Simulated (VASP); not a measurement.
A run of VASP 6.6.1 is set up as follows.

File INCAR:

```
ALGO = Normal
EDIFF = 1E-6
ENCUT = 600
GGA = PE
GGA_COMPAT = False
ISIF = 2
ISMEAR = -1
LASPH = True
LCHARG = False
LREAL = False
LWAVE = False
NBANDS = 10
NELM = 120
PREC = Accurate
SIGMA = 0.01
```

KPOINTS

```
k-points
0
Gamma
  16 16 16
```

POSCAR

```
Fe
1.0
   -1.3807996972      1.3807996972      1.3807996972
    1.3807996972     -1.3807996972      1.3807996972
    1.3807996972      1.3807996972     -1.3807996972
Fe
1
Direct
    0.0000000000      0.0000000000      0.0000000000
```

Potentials or basis: VASP PAW PBE potentials, release 64 (Fe).

Run with:

```sh
$ cat potpaw_PBE.64/Fe/POTCAR > POTCAR
$ mpirun -np 1 vasp_std > vasp.out
```

Question: Estimate the pressure.

Answer: -1.7 GPa.

Question: Predict the band gap on the k mesh.

Answer: Zero (band 4 reaches 7.72 eV, above the bottom of band 5 at 5.69 eV).

Caveat: the run has no spin polarisation. Spin polarisation is off, so any magnetic state and its effect on volume and gap are missing.

The PBE single point behind this needed 14 s of wall time on one MPI rank of Intel Xeon 8259CL. The host was shared with other jobs.
